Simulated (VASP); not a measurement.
# SiGe2N4 (Pm) in VASP: settings compared

The runs below take SiGe2N4 through single point, with PBE0, PBE.

Everything below comes from runs of VASP 6.6.1. Logs are shortened: lines on timing, memory, paths and dates and some standing lists are left out, and cuts for length are marked.

### 1 The cell of the first run

It takes space group Pm (No. 6, monoclinic). The conventional cell has a = 7.893 Å, b = 3.020 Å, c = 7.898 Å, α = 90.00°, β = 119.96°, γ = 90.00°. Within 2.3 Å of Si (site symmetry m) lie 4 N at 1.73 to 1.77 Å. Within 2.3 Å of Si (site symmetry m) lie 4 N at 1.74 to 1.76 Å. Ge (site symmetry m) has 4 N at 1.84 to 1.87 Å within 2.4 Å. Ge (site symmetry m) has 4 N at 1.82 to 1.83 Å within 2.4 Å. Ge (site symmetry m) has 4 N at 1.81 to 1.83 Å within 2.4 Å. Within 2.4 Å of Ge (site symmetry m) lie 4 N at 1.81 to 1.85 Å. N (site symmetry m) has 2 Si at 1.73 to 1.74 Å and 1 Ge at 1.83 Å within 2.3 Å. Within 2.4 Å of N (site symmetry m) lie 3 Ge at 1.82 to 1.84 Å.

### 2 Single point, PBE0

Contents of POSCAR:

```
SiGe2N4
1.0
    7.9001197767      0.0000000000      0.0026760036
    0.0000000000      3.0197448144      0.0000000000
   -3.9477418933      0.0000000000      6.8352127109
Si Ge N
2 4 8
Direct
    0.5903260933      0.5000000000      0.8247627024
    0.2367122075      0.5000000000      0.4107713785
    0.8298295611      0.0000000000      0.2297691803
    0.7649328586      0.0000000000      0.5974146919
    0.1746149608      0.5000000000      0.7620825931
    0.4018468697      0.0000000000      0.1753042947
    0.3404500118      0.5000000000      0.6632482054
    0.6668903878      0.0000000000      0.3333943737
    0.7001233186      0.5000000000      0.6820867315
    0.6583876379      0.0000000000      0.9598204553
    0.0280389318      0.0000000000      0.6897717268
    0.9825698986      0.5000000000      0.3002141979
    0.3015815362      0.0000000000      0.3429209852
    0.3236957263      0.5000000000      0.0284384835
```

Contents of INCAR.step1:

```
PREC = Accurate
ENCUT = 520
EDIFF = 1E-5
ISMEAR = 0
SIGMA = 0.01
LREAL = False
LASPH = True
NELM = 60
ALGO = Normal
ISIF = 2
LWAVE = True
LCHARG = False
GGA = PE
NBANDS = 65
KPAR = 8
```

Contents of INCAR.step2:

```
PREC = Accurate
ENCUT = 520
EDIFF = 1E-6
ISMEAR = 0
SIGMA = 0.01
LREAL = False
LASPH = True
NELM = 60
ALGO = Normal
ISIF = 2
LWAVE = False
LCHARG = False
GGA = PE
LHFCALC = True
AEXX = 0.25
PRECFOCK = Fast
ISTART = 1
NBANDS = 65
KPAR = 8
```

Contents of KPOINTS:

```
regular mesh
0
Gamma
  2 6 2
```

Potentials or basis: VASP PAW PBE potentials, release 64 (Si, Ge_d, N).

Command:

```console
> cat potpaw_PBE.64/Si/POTCAR potpaw_PBE.64/Ge_d/POTCAR potpaw_PBE.64/N/POTCAR > POTCAR
> cp INCAR.step1 INCAR
> mpirun -np 8 vasp_std > vasp.out
> cp INCAR.step2 INCAR
> mpirun -np 8 vasp_std > vasp.out
```

OUTCAR:

```text
PREC = Accurate
   ENCUT = 520
   EDIFF = 1E-6
   ISMEAR = 0
   LREAL = False
   LASPH = True
   NELM = 60
   ISIF = 2
   GGA = PE
   LHFCALC = True
   AEXX = 0.25
   PRECFOCK = Fast
   ISTART = 1

 ion  position               nearest neighbor table
   1  0.590  0.500  0.825-   9 1.73   7 1.73  10 1.77  10 1.77   2 3.06
   2  0.237  0.500  0.411-   7 1.74  12 1.74  13 1.76  13 1.76   1 3.06
   3  0.830  0.000  0.230-  12 1.84  12 1.84   8 1.84  10 1.87
   4  0.765  0.000  0.597-   8 1.82   9 1.83   9 1.83  11 1.83
   5  0.175  0.500  0.762-  11 1.81  11 1.81  14 1.83   7 1.83
   6  0.402  0.000  0.175-  14 1.81  14 1.81   8 1.82  13 1.85
   7  0.340  0.500  0.663-   1 1.73   2 1.74   5 1.83
   8  0.667  0.000  0.333-   4 1.82   6 1.82   3 1.84
   9  0.700  0.500  0.682-   1 1.73   4 1.83   4 1.83
  10  0.658  0.000  0.960-   1 1.77   1 1.77   3 1.87
  11  0.028  0.000  0.690-   5 1.81   5 1.81   4 1.83
  12  0.983  0.500  0.300-   2 1.74   3 1.84   3 1.84
  13  0.302  0.000  0.343-   2 1.76   2 1.76   6 1.85
  14  0.324  0.500  0.028-   6 1.81   6 1.81   5 1.83

  LATTYP: Found a simple monoclinic cell.
 ALAT       =     7.8933388917
 B/A-ratio  =     0.3825687527
 C/A-ratio  =     1.0005873757
 COS(beta)  =    -0.4994347017

  Lattice vectors:

 A1 = (  -3.9477418933,   0.0000000000,   6.8352127109)
 A2 = (   0.0000000000,   3.0197448144,   0.0000000000)
 A3 = (  -3.9523778834,   0.0000000000,  -6.8378887145)

Analysis of symmetry for initial positions (statically):
=====================================================================
 Subroutine PRICEL returns:
 Original cell was already a primitive cell.

 Routine SETGRP: Setting up the symmetry group for a
 simple monoclinic supercell.

 Subroutine GETGRP returns: Found  2 space group operations
 (whereof  2 operations were pure point group operations)
 out of a pool of  4 trial point group operations.

The static configuration has the point symmetry C_1h.

Analysis of symmetry for dynamics (positions and initial velocities):
=====================================================================
 Subroutine PRICEL returns:
 Original cell was already a primitive cell.

 Routine SETGRP: Setting up the symmetry group for a
 simple monoclinic supercell.

[... 138 lines left out ...]
     AMIX     =   0.40;   BMIX     =  1.00
     AMIX_MAG =   1.60;   BMIX_MAG =  1.00
  volume/ion in A,a.u.               =      11.65        78.62
  Fermi-wavevector in a.u.,A,eV,Ry     =   1.409091  2.662795 27.014869  1.985537
  Thomas-Fermi vector in A             =   2.531182
   LORBIT       =      0    0 simple, 1 ext, 2 COOP (PROOUT), +10 PAW based schemes
   GGA     = PE    functional components
   LHFCALC =     T    Hartree Fock is set to
   PRECFOCK=fast      Normal, Fast or Accurate (Low or Medium for compatibility)
   ENCUT4O =  -1.0   cutoff for four orbital integrals eV
   NKREDX  =     1    reduce k-point grid by
   NKREDY  =     1    reduce k-point grid by
   NKREDZ  =     1    reduce k-point grid by
   AEXX    =    0.2500 exact exchange contribution
   HFSCREEN=    0.0000 screening length (either q_TF or 0.3 A-1)
   HFSCREENC=   0.0000 screening length for correlation (either q_TF or 0.3 A-1)
   ENCUTFOCK=  -1.0 apply spherical cutoff to Coloumb kernel
   IVDW    =     0    specifies the selected vdW correction
   LEPSILON=     F    determine dielectric tensor
   LRPA    =     F    only Hartree local field effects (RPA)
 non-spin polarized calculation
 Gauss-broadening in eV      SIGMA  =   0.01
  energy-cutoff  :      520.00
  volume of cell :      163.10
 maximum number of plane-waves:      4421
 NGX is ok and might be reduce to    60

 number of electron     103.9999983 magnetization

 Free energy of the ion-electron system (eV)
  ---------------------------------------------------
  ext. energy  EPLUGINS =         0.00000000
  ---------------------------------------------------
  free energy    TOTEN  =      -130.84382869 eV

  energy without entropy =     -130.84382869  energy(sigma->0) =     -130.84382869

 E-fermi :   4.4052     XC(G=0):  -8.5473

 val. band max:        4.3037927535   @ k =   0.0000   0.0000   0.5000
 cond. band min:       9.5535335652   @ k =   0.0000   0.0000   0.0000
 fundamental gap:      5.2497408117
 Fermi energy:         4.4051515853

 k-point     1 :       0.0000    0.0000    0.0000
  band No.  band energies     occupation
      1     -22.8576      2.00000
      2     -22.7862      2.00000
      3     -22.7655      2.00000
      4     -22.7380      2.00000
      5     -22.7285      2.00000
      6     -22.7006      2.00000
[... 1061 lines left out ...]
     63      13.7478      0.00000
     64      13.8412      0.00000
 [bands above 64 left out]

------------------------ aborting loop because EDIFF is reached ----------------------------------------

  FORCE on cell =-STRESS in cart. coord.  units (eV):
  Direction    XX          YY          ZZ          XY          YZ          ZX
  --------------------------------------------------------------------------------------
  -------------------------------------------------------------------------------------
  Total       -1.4816939     -1.5244873     -1.4665684      0.0000000      0.0000000     -0.0134031
  in kB      -14.5555348    -14.9759195    -14.4069484      0.0000000      0.0000000     -0.1316668
  external PRESSURE =     -14.6461342 kB  Pullay stress =       0.0000000 kB

 VOLUME and BASIS-vectors are now :
 -----------------------------------------------------------------------------
  energy-cutoff  :      520.00
  volume of cell :      163.10
      direct lattice vectors                 reciprocal lattice vectors
     7.900119777  0.000000000  0.002676004     0.126555600  0.000000000  0.073093387
     0.000000000  3.019744814  0.000000000     0.000000000  0.331153810  0.000000000
    -3.947741893  0.000000000  6.835212711    -0.000049547  0.000000000  0.146272610

 POSITION                                       TOTAL-FORCE (eV/Angst)
 -----------------------------------------------------------------------------------
      1.40770      1.50987      5.63901        -0.004008      0.000000     -0.067290
      0.24844      1.50987      2.80834        -0.013323      0.000000      0.044290
      5.64868      0.00000      1.57274         0.009430      0.000000      0.036428
      3.68462      0.00000      4.08550        -0.017291      0.000000      0.009665
     -1.62903      1.50987      5.20946         0.004766      0.000000     -0.020870
      2.48258      0.00000      1.19932         0.026252      0.000000     -0.012514
      0.07126      1.50987      4.53435        -0.054993      0.000000      0.024541
      3.95236      0.00000      2.28061        -0.005100      0.000000     -0.001573
      2.83836      1.50987      4.66408         0.069425      0.000000     -0.048069
      1.41222      0.00000      6.56234         0.029372      0.000000      0.037661
     -2.50153      0.00000      4.71481         0.021007      0.000000      0.049450
      6.57725      1.50987      2.05466        -0.075731      0.000000     -0.045890
      1.02877      0.00000      2.34474         0.017347      0.000000     -0.051393
      2.44497      1.50987      0.19525        -0.007153      0.000000      0.045564
 -----------------------------------------------------------------------------------
    total drift:                               -0.000120     -0.000001      0.001046

  FREE ENERGIE OF THE ION-ELECTRON SYSTEM (eV)
  ---------------------------------------------------
  free  energy   TOTEN  =      -130.8438286919 eV

  energy  without entropy=     -130.8438286919  energy(sigma->0) =     -130.84382869
```

OSZICAR.step1:

```text
N       E                     dE             d eps       ncg     rms          rms(c)
DAV:   1     0.151475552395E+04    0.15148E+04   -0.45181E+04  2897   0.377E+03
DAV:   2     0.248044591200E+03   -0.12667E+04   -0.11880E+04  2128   0.112E+03
DAV:   3    -0.852258298718E+02   -0.33327E+03   -0.32158E+03  2367   0.281E+02
DAV:   4    -0.116178053566E+03   -0.30952E+02   -0.30640E+02  2541   0.102E+02
DAV:   5    -0.117309122561E+03   -0.11311E+01   -0.11254E+01  2592   0.191E+01    0.256E+01
DAV:   6    -0.100599932035E+03    0.16709E+02   -0.55553E+01  3256   0.558E+01    0.984E+00
DAV:   7    -0.100783883797E+03   -0.18395E+00   -0.56806E+00  2464   0.969E+00    0.580E+00
DAV:   8    -0.100736810367E+03    0.47073E-01   -0.46078E-01  3007   0.689E+00    0.148E+00
DAV:   9    -0.100728110574E+03    0.86998E-02   -0.99342E-02  3312   0.263E+00    0.325E-01
DAV:  10    -0.100730019189E+03   -0.19086E-02   -0.10654E-02  2663   0.797E-01    0.188E-01
DAV:  11    -0.100730888787E+03   -0.86960E-03   -0.16402E-03  2472   0.414E-01    0.619E-02
DAV:  12    -0.100730991352E+03   -0.10256E-03   -0.20095E-04  2943   0.210E-01    0.216E-02
DAV:  13    -0.100731022688E+03   -0.31336E-04   -0.66338E-05  2576   0.113E-01    0.856E-03
DAV:  14    -0.100731030201E+03   -0.75123E-05   -0.17108E-05  1695   0.464E-02
   1 F= -.10073103E+03 E0= -.10073103E+03  d E =-.818839E-34
```

Wall time 28 min (8 MPI ranks of Intel Xeon 6975P-C (Granite Rapids), shared host); peak memory 0.48 GiB.

What came out:

* Free energy: -130.8438 eV
* Pressure: -1.5 GPa
* Largest force: 0.089 eV/Å
* Band gap on the k mesh: 5.25 eV

Forces on the atoms (eV/Å):
```
Si  -0.004  0.000 -0.067
Si  -0.013  0.000  0.044
Ge   0.009  0.000  0.036
Ge  -0.017  0.000  0.010
Ge   0.005  0.000 -0.021
Ge   0.026  0.000 -0.013
N   -0.055  0.000  0.025
N   -0.005  0.000 -0.002
N    0.069  0.000 -0.048
N    0.029  0.000  0.038
N    0.021  0.000  0.049
N   -0.076  0.000 -0.046
N    0.017  0.000 -0.051
N   -0.007  0.000  0.046
```

Caveat: the k points lie up to 0.46 Å⁻¹ apart; the PAW data sets were made with another functional, which shifts forces and pressure a little.

### 3 Single point, PBE

Contents of INCAR:

```
SYSTEM = SiGe2N4
ALGO     = Normal         ! electronic algorithm
EDIFF    = 1E-7           ! SCF threshold, eV
ENCUT    = 520            ! plane-wave cutoff, eV
GGA      = PE             ! functional
ISIF     = 2              ! what is computed and relaxed
ISMEAR   = -1             ! smearing method
LASPH    = .True.         ! aspherical terms in the spheres
LCHARG   = .True.         ! write CHGCAR
LELF     = .True.         ! ELF
LREAL    = .False.        ! projectors in reciprocal space
LVHAR    = .True.       
LWAVE    = .False.        ! write WAVECAR
NBANDS   = 65             ! bands
NELM     = 80             ! most SCF steps
PREC     = Accurate       ! precision mode
SIGMA    = 0.02           ! smearing width, eV
```

Contents of KPOINTS:

```
k-points
0
Gamma
  4 8 4
  0 0 0
```

POSCAR is that of step 2.

Potentials or basis: VASP PAW PBE potentials, release 64 (Si, Ge_d, N).

Command:

```console
> cat potpaw_PBE.64/Si/POTCAR potpaw_PBE.64/Ge_d/POTCAR potpaw_PBE.64/N/POTCAR > POTCAR
> mpirun -np 1 vasp_std > vasp.out
```

Wall time 19 min (1 thread of Intel Xeon 8481C, shared host); peak memory 0.53 GiB.

The run converged. Its results:

```
Free energy            : -100.7537 eV
Pressure               : 5.7 GPa
Largest force          : 0.130 eV/Å
Band gap on the k mesh : 2.94 eV
```

Forces on the atoms (eV/Å):
```
Si  -0.023  0.000  0.066
Si   0.040  0.000 -0.018
Ge   0.033  0.000  0.026
Ge  -0.065  0.000  0.010
Ge  -0.018  0.000 -0.025
Ge   0.000  0.000 -0.046
N    0.077  0.000 -0.025
N    0.017  0.000 -0.006
N   -0.084  0.000  0.087
N   -0.022  0.000 -0.056
N   -0.026  0.000 -0.053
N    0.125  0.000  0.037
N   -0.046  0.000  0.047
N   -0.007  0.000 -0.044
```

Stress tensor (GPa, compression positive):
```
5.54 0.00 0.01
0.00 5.90 0.00
0.01 0.00 5.54
```

Levels at points of the mesh, in eV from the valence-band top:
| k point | band 50 | band 51 | band 52 | band 53 | band 54 | band 55 |
| --- | --- | --- | --- | --- | --- | --- |
| (0.00, 0.00, 0.00) | -0.45 | -0.39 | 0.00 | 2.94 | 3.87 | 4.09 |
| (0.50, 0.00, 0.00) | -0.61 | -0.30 | -0.01 | 3.85 | 4.17 | 4.20 |
| (0.00, 0.50, 0.00) | -1.32 | -1.20 | -1.13 | 4.24 | 4.46 | 4.47 |
| (0.50, 0.50, 0.00) | -1.19 | -1.06 | -0.91 | 4.05 | 4.56 | 5.10 |
| (0.00, 0.00, 0.50) | -0.61 | -0.33 | 0.00 | 3.56 | 4.07 | 4.20 |
| (0.50, 0.00, 0.50) | -0.52 | -0.31 | -0.01 | 3.62 | 4.15 | 4.33 |
| (0.00, 0.50, 0.50) | -1.23 | -0.99 | -0.87 | 3.98 | 4.53 | 5.14 |
| (0.50, 0.50, 0.50) | -1.24 | -0.93 | -0.86 | 3.77 | 4.26 | 5.16 |

Caveat: the cell stands under pressure.
